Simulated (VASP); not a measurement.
# BaTiO3 (R3m) in VASP: a series of runs

The runs below take BaTiO3 through single point, relaxation of cell and atoms, with PBEsol.

All numbers are computed with VASP 6.6.1; they aren't measurements. Logs are shortened: lines on timing, memory, paths and dates and some standing lists are left out, and cuts for length are marked.

### 1 The cell of the first run

It takes space group R3m (No. 160, trigonal). The conventional cell has a = 5.635 Å, b = 5.635 Å, c = 6.926 Å, α = 90.00°, β = 90.00°, γ = 120.00°. Ba (site symmetry 3m) has 12 O at 2.76 to 2.89 Å and 8 Ti at 3.39 to 3.54 Å within 3.6 Å. Within 2.5 Å of Ti (site symmetry 3m) lie 6 O at 1.88 to 2.12 Å. O (site symmetry m) has 2 Ti at 1.88 to 2.12 Å within 2.5 Å.

### 2 Single point, PBEsol

Contents of INCAR:

```
SYSTEM = BaTiO3
PREC = Accurate
ENCUT = 600
EDIFF = 1E-6
ISMEAR = 0
SIGMA = 0.02
LREAL = .FALSE.
LASPH = .TRUE.
NELM = 120
ALGO = Normal
ISIF = 2
LWAVE = .FALSE.
LCHARG = .TRUE.
GGA = PS
LELF = .TRUE.
LVHAR = .TRUE.
NBANDS = 28
GGA_COMPAT = .FALSE.
```

Contents of KPOINTS:

```
Automatic mesh
0
G
  9 9 9
  0 0 0
```

Contents of POSCAR:

```
BaTiO3
1.0
    2.8174444406      1.6266523062      2.3086740490
   -2.8174444406      1.6266523062      2.3086740490
    0.0000000000     -3.2533046124      2.3086740490
Ba Ti O
1 1 3
Direct
   -0.0023975994     -0.0023975994     -0.0023975994
    0.4864234509      0.4864234509      0.4864234509
    0.5095966700      0.5095966700      0.0159808086
    0.0159808086      0.5095966700      0.5095966700
    0.5095966700      0.0159808086      0.5095966700
```

Potentials or basis: VASP PAW PBE potentials, release 64 (Ba_sv, Ti_sv, O).

The run is started by

```sh
cat potpaw_PBE.64/Ba_sv/POTCAR potpaw_PBE.64/Ti_sv/POTCAR potpaw_PBE.64/O/POTCAR > POTCAR
mpirun -np 1 vasp_std > vasp.out
```

OUTCAR:

```text
SYSTEM = BaTiO3
   PREC = Accurate
   ENCUT = 600
   EDIFF = 1E-6
   ISMEAR = 0
   LREAL = .FALSE.
   LASPH = .TRUE.
   NELM = 120
   ISIF = 2
   GGA = PS

 ion  position               nearest neighbor table
   1  0.998  0.998  0.998-   3 2.76   4 2.76   5 2.76   4 2.82   5 2.82   5 2.82   4 2.82   3 2.82
                             3 2.82   3 2.89   4 2.89   5 2.89   2 3.39   2 3.43   2 3.43   2 3.43
   2  0.486  0.486  0.486-   3 1.88   4 1.88   5 1.88   3 2.12   4 2.12   5 2.12   1 3.39   1 3.43
                             1 3.43   1 3.43   1 3.48   1 3.48   1 3.48   1 3.54
   3  0.510  0.510  0.016-   2 1.88   2 2.12   1 2.76   1 2.82   1 2.82   1 2.89
   4  0.016  0.510  0.510-   2 1.88   2 2.12   1 2.76   1 2.82   1 2.82   1 2.89
   5  0.510  0.016  0.510-   2 1.88   2 2.12   1 2.76   1 2.82   1 2.82   1 2.89

  LATTYP: Found a trigonal (rhomboedric) cell.
 ALAT       =     3.9892313502
 COS(alpha) =     0.0023866089

  Lattice vectors:

 A1 = (   2.8174444406,   1.6266523062,   2.3086740490)
 A2 = (  -2.8174444406,   1.6266523062,   2.3086740490)
 A3 = (   0.0000000000,  -3.2533046124,   2.3086740490)

Analysis of symmetry for initial positions (statically):
=====================================================================
 Subroutine PRICEL returns:
 Original cell was already a primitive cell.

 Routine SETGRP: Setting up the symmetry group for a
 trigonal (rhombohedral) supercell.

 Subroutine GETGRP returns: Found  6 space group operations
 (whereof  6 operations were pure point group operations)
 out of a pool of 12 trial point group operations.

The static configuration has the point symmetry C_3v.

Analysis of symmetry for dynamics (positions and initial velocities):
=====================================================================
 Subroutine PRICEL returns:
 Original cell was already a primitive cell.

 Routine SETGRP: Setting up the symmetry group for a
 trigonal (rhombohedral) supercell.

 Subroutine GETGRP returns: Found  6 space group operations
 (whereof  6 operations were pure point group operations)
 out of a pool of 12 trial point group operations.

The dynamic configuration has the point symmetry C_3v.

 Subroutine INISYM returns: Found  6 space group operations
 (whereof  6 operations are pure point group operations),
 and found     1 'primitive' translations

[... 100 lines left out ...]
   EDIFF  = 0.1E-05   stopping-criterion for ELM
   LREAL  =      F    real-space projection
   EDIFFG = 0.1E-04   stopping-criterion for IOM
   NSW    =      0    number of steps for IOM
   IBRION =     -1    ionic relax: 0-MD 1-quasi-New 2-CG
   NFREE  =      0    steps in history (QN), initial steepest desc. (CG)
   ISIF   =      2    stress and relaxation
   ISYM   =      2    0-nonsym 1-usesym 2-fastsym
   POTIM  = 0.5000    time-step for ionic-motion
   TEBEG  =    0.0;   TEEND  =   0.0 temperature during run
   PSTRESS=    0.0 pullay stress
   NELECT =      40.0000    total number of electrons
   NUPDOWN=      -1.0000    fix difference up-down
   EMIN   =  10.00;   EMAX   =-10.00  energy-range for DOS
   EFERMI =   0.00;   METHOD = LEGACY
   ISMEAR =     0;   SIGMA  =   0.02  broadening in eV -4-tet -1-fermi 0-gaus
   EFERMI_NEDOS =   21; number of points for ismear=-14 and -15
   IALGO  =     38    algorithm
   IMIX   =      4    mixing-type and parameters
     AMIX     =   0.40;   BMIX     =  1.00
     AMIX_MAG =   1.60;   BMIX_MAG =  1.00
  volume/ion in A,a.u.               =      12.70        85.68
  Fermi-wavevector in a.u.,A,eV,Ry     =   1.403482  2.652196 26.800234  1.969762
  Thomas-Fermi vector in A             =   2.526139
   LORBIT       =      0    0 simple, 1 ext, 2 COOP (PROOUT), +10 PAW based schemes
   GGA     = PS    functional components
   LHFCALC =     F    Hartree Fock is set to
   AEXX    =    0.0000 exact exchange contribution
   IVDW    =     0    specifies the selected vdW correction
   LEPSILON=     F    determine dielectric tensor
   LRPA    =     F    only Hartree local field effects (RPA)
 non-spin polarized calculation
 Gauss-broadening in eV      SIGMA  =   0.02
  energy-cutoff  :      600.00
  volume of cell :       63.48
 maximum number of plane-waves:      2146
   NGX = 15   NGY = 15   NGZ = 15

 number of electron      39.9999996 magnetization

 Free energy of the ion-electron system (eV)
  ---------------------------------------------------
  ext. energy  EPLUGINS =         0.00000000
  ---------------------------------------------------
  free energy    TOTEN  =       -42.00945977 eV

  energy without entropy =      -42.00945977  energy(sigma->0) =      -42.00945977

 E-fermi :   3.8668     XC(G=0): -11.5558

 val. band max:        3.6798500328   @ k =   0.4444   0.4444   0.4444
 cond. band min:       5.9866834129   @ k =   0.0000   0.0000   0.0000
 fundamental gap:      2.3068333800
 Fermi energy:         3.8668288737

 k-point     1 :       0.0000    0.0000    0.0000
  band No.  band energies     occupation
      1     -52.3233      2.00000
      2     -28.6931      2.00000
      3     -28.6931      2.00000
      4     -28.6871      2.00000
      5     -21.0028      2.00000
      6     -13.0667      2.00000
[... 733 lines left out ...]
     27      11.8792      0.00000
     28      13.5491      0.00000

 [... further k-points ...]

------------------------ aborting loop because EDIFF is reached ----------------------------------------

  FORCE on cell =-STRESS in cart. coord.  units (eV):
  Direction    XX          YY          ZZ          XY          YZ          ZX
  --------------------------------------------------------------------------------------
  -------------------------------------------------------------------------------------
  Total        0.7116194      0.7116194      0.6934727      0.0000000      0.0000000      0.0000000
  in kB       17.9595058     17.9595058     17.5015293      0.0000000      0.0000000      0.0000000
  external PRESSURE =      17.8068469 kB  Pullay stress =       0.0000000 kB

 VOLUME and BASIS-vectors are now :
 -----------------------------------------------------------------------------
  energy-cutoff  :      600.00
  volume of cell :       63.48
      direct lattice vectors                 reciprocal lattice vectors
     2.817444441  1.626652306  2.308674049     0.177465789  0.102459921  0.144383021
    -2.817444441  1.626652306  2.308674049    -0.177465789  0.102459921  0.144383021
     0.000000000 -3.253304612  2.308674049     0.000000000 -0.204919842  0.144383021

 POSITION                                       TOTAL-FORCE (eV/Angst)
 -----------------------------------------------------------------------------------
      0.00000      0.00000      6.90942         0.000000      0.000000      0.036734
      0.00000      0.00000      3.36898         0.000000     -0.000000      0.062047
      0.00000      1.60588      2.38988         0.000000      0.021403     -0.032927
     -1.39074     -0.80294      2.38988        -0.018536     -0.010701     -0.032927
      1.39074     -0.80294      2.38988         0.018536     -0.010701     -0.032927
 -----------------------------------------------------------------------------------
    total drift:                               -0.000000     -0.000002      0.000496

  FREE ENERGIE OF THE ION-ELECTRON SYSTEM (eV)
  ---------------------------------------------------
  free  energy   TOTEN  =       -42.0094597720 eV

  energy  without entropy=      -42.0094597720  energy(sigma->0) =      -42.00945977
```

OSZICAR:

```text
N       E                     dE             d eps       ncg     rms          rms(c)
DAV:   1     0.464329045020E+03    0.46433E+03   -0.22669E+04  4760   0.172E+03
DAV:   2    -0.118384397092E+01   -0.46551E+03   -0.44249E+03  5368   0.457E+02
DAV:   3    -0.495354571190E+02   -0.48352E+02   -0.47839E+02  6568   0.142E+02
DAV:   4    -0.519068498852E+02   -0.23714E+01   -0.23662E+01  7256   0.271E+01
DAV:   5    -0.519725927995E+02   -0.65743E-01   -0.65731E-01  6412   0.362E+00    0.237E+01
DAV:   6    -0.422238636953E+02    0.97487E+01   -0.51819E+01  7092   0.673E+01    0.997E+00
DAV:   7    -0.421690616146E+02    0.54802E-01   -0.95074E+00  6424   0.226E+01    0.727E+00
DAV:   8    -0.420008425304E+02    0.16822E+00   -0.83478E-01  5800   0.876E+00    0.285E+00
DAV:   9    -0.420293578184E+02   -0.28515E-01   -0.21794E-01  6628   0.317E+00    0.132E+00
DAV:  10    -0.420099572666E+02    0.19401E-01   -0.11410E-01  5736   0.357E+00    0.267E-01
DAV:  11    -0.420094716855E+02    0.48558E-03   -0.40305E-03  5952   0.577E-01    0.633E-02
DAV:  12    -0.420095573528E+02   -0.85667E-04   -0.53636E-04  6284   0.188E-01    0.954E-02
DAV:  13    -0.420094612746E+02    0.96078E-04   -0.41407E-04  5732   0.217E-01    0.181E-02
DAV:  14    -0.420094611937E+02    0.80894E-07   -0.30242E-05  5964   0.558E-02    0.968E-03
DAV:  15    -0.420094599491E+02    0.12446E-05   -0.82558E-06  6320   0.279E-02    0.274E-03
DAV:  16    -0.420094597720E+02    0.17706E-06   -0.64361E-07  3196   0.840E-03
   1 F= -.42009460E+02 E0= -.42009460E+02  d E =-.340606E-42
```

Run time: 3.4 min. Hardware: 1 thread of Oxide Virtual Turin-like, shared host; peak memory 0.28 GiB.

What came out:

| Item | Value |
| --- | --- |
| Free energy | -42.0095 eV |
| Pressure | 1.8 GPa |
| Largest force | 0.062 eV/Å |
| Band gap on the k mesh | 2.31 eV (least direct gap 2.63 eV) |

Forces in eV/Å, atoms in the order of the input:
```
Ba   0.000  0.000  0.037
Ti   0.000  0.000  0.062
O    0.000  0.021 -0.033
O   -0.019 -0.011 -0.033
O    0.019 -0.011 -0.033
```

Caveat: the PAW data sets were made with another functional, which shifts forces and pressure a little; spin-orbit coupling is left out, which moves the levels of the heavy elements. As with any semilocal functional, this PBEsol gap is likely too small.

### 3 Relaxation of cell and atoms, PBEsol

This run uses another cell than the first one, of 12.85 Å³/atom.

Contents of INCAR:

```
SYSTEM = BaTiO3
PREC = Accurate ; ENCUT = 600
EDIFF = 1E-7 ; ISMEAR = 0
SIGMA = 0.02 ; LREAL = .FALSE.
LASPH = .TRUE. ; NELM = 120
ALGO = Normal ; ISIF = 3
LWAVE = .FALSE. ; LCHARG = .FALSE.
GGA = PS ; IBRION = 2
NSW = 50 ; EDIFFG = -0.003
GGA_COMPAT = .FALSE. ; NELMIN = 4
```

Contents of KPOINTS:

```
regular mesh
0
G
  9 9 9
  0 0 0
```

Contents of POSCAR:

```
BaTiO3
1.0
    2.8286061570      1.6330965262      2.3175841698
   -2.8286061570      1.6330965262      2.3175841698
    0.0000000000     -3.2661930524      2.3175841698
Ba Ti O
1 1 3
Direct
   -0.0023460102     -0.0023460102     -0.0023460102
    0.4866135932      0.4866135932      0.4866135932
    0.5095495374      0.5095495374      0.0158333422
    0.0158333422      0.5095495374      0.5095495374
    0.5095495374      0.0158333422      0.5095495374
```

Potentials or basis: VASP PAW PBE potentials, release 64 (Ba_sv, Ti_sv, O).

The run is started by

```sh
cat potpaw_PBE.64/Ba_sv/POTCAR potpaw_PBE.64/Ti_sv/POTCAR potpaw_PBE.64/O/POTCAR > POTCAR
mpirun -np 1 vasp_std > vasp.out
```

It took 5.9 min on 1 thread of Oxide Virtual Turin-like, shared host; peak memory 0.28 GiB.

It converged, with:

```
Free energy                           : -42.0148 eV
Relaxed volume                        : 12.84 Å³/atom
Relaxed cell                          : a = 4.004 Å, b = 4.004 Å, c = 4.004 Å, α = 89.86°, β = 89.86°, γ = 89.86°
Space group after relaxing (to 0.1 Å) : R3m (No. 160)
Energy gained by relaxing             : 0.1 meV/atom
Ionic steps                           : 8
Pressure after relaxing               : 0.0 GPa
Band gap on the k mesh                : 2.31 eV (least direct gap 2.65 eV)
```

Forces on the atoms (eV/Å):
```
Ba   0.000  0.000 -0.003
Ti   0.000  0.000  0.000
O    0.000  0.000  0.001
O    0.000  0.000  0.001
O    0.000  0.000  0.001
```

Step by step:
```tsv
step	energy change (eV)	largest force (eV/Å)	pressure (GPa)	volume (Å³)
1	0.0000	0.0580	-0.34	64.23
2	-0.0001	0.0139	0.51	63.98
3	-0.0003	0.0206	0.14	64.09
4	-0.0004	0.0138	0.06	64.15
5	-0.0005	0.0085	-0.01	64.20
6	-0.0005	0.0091	0.00	64.19
7	-0.0005	0.0041	0.00	64.20
8	-0.0005	0.0029	0.00	64.20
```

Final structure:
```xyz
5
Lattice="2.8280 1.6327 2.3173 -2.8280 1.6327 2.3173 0.0000 -3.2655 2.3173" Properties=species:S:1:pos:R:3 pbc="T T T"
Ba    0.0000    0.0000    6.9381
Ti    0.0000    0.0000    3.3782
O     0.0000    1.6091    2.3990
O    -1.3935   -0.8045    2.3990
O     1.3935   -0.8045    2.3990
```

Levels at points of the mesh, in eV from the valence-band top:
| k point | band 17 | band 18 | band 19 | band 20 | band 21 | band 22 | band 23 | band 24 |
| --- | --- | --- | --- | --- | --- | --- | --- | --- |
| (0.00, 0.00, 0.00) | -1.05 | -0.47 | -0.34 | -0.34 | 2.31 | 2.31 | 2.45 | 4.48 |

Caveat: the PAW data sets were made with another functional, which shifts forces and pressure a little; spin-orbit coupling is left out, which moves the levels of the heavy elements. A k mesh can miss the band edges.
